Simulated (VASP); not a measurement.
A run of VASP 6.6.1:

The input INCAR:

```
SYSTEM = Ba2TeS
PREC = Accurate ; ENCUT = 500
EDIFF = 1E-6 ; ISMEAR = 0
SIGMA = 0.01 ; LREAL = .False.
LASPH = .True. ; NELM = 120
ALGO = Normal ; ISIF = 2
LWAVE = .False. ; LCHARG = .False.
GGA = PE ; NBANDS = 24
GGA_COMPAT = .False.
```

KPOINTS

```
regular mesh
0
Gamma
  6 6 6
  0 0 0
```

Contents of POSCAR:

```
Ba2TeS
1.0
    2.3756158088      1.3715624267      7.8225411300
   -2.3756158088      1.3715624267      7.8225411300
    0.0000000000     -2.7431248534      7.8225411300
S Te Ba
1 1 2
Direct
    1.0000000000      0.0000000000      0.0000000000
    0.5000000000      0.5000000000      0.5000000000
    0.2575375934      0.2575375934      0.2575375934
    0.7424624066      0.7424624066      0.7424624066
```

Potentials or basis: VASP PAW PBE potentials, release 64 (S, Te, Ba_sv).

Command:

```console
$ cat potpaw_PBE.64/S/POTCAR potpaw_PBE.64/Te/POTCAR potpaw_PBE.64/Ba_sv/POTCAR > POTCAR
$ mpirun -np 1 vasp_std > vasp.out
```

Hardware: 1 thread of Intel Xeon 8481C, with other jobs on the host.

How long does it take, and how much memory?

Wall time 5.6 min on 1 thread of Intel Xeon 8481C (shared host), peak memory 0.55 GiB. Counts: scf iterations 14, k points 32.
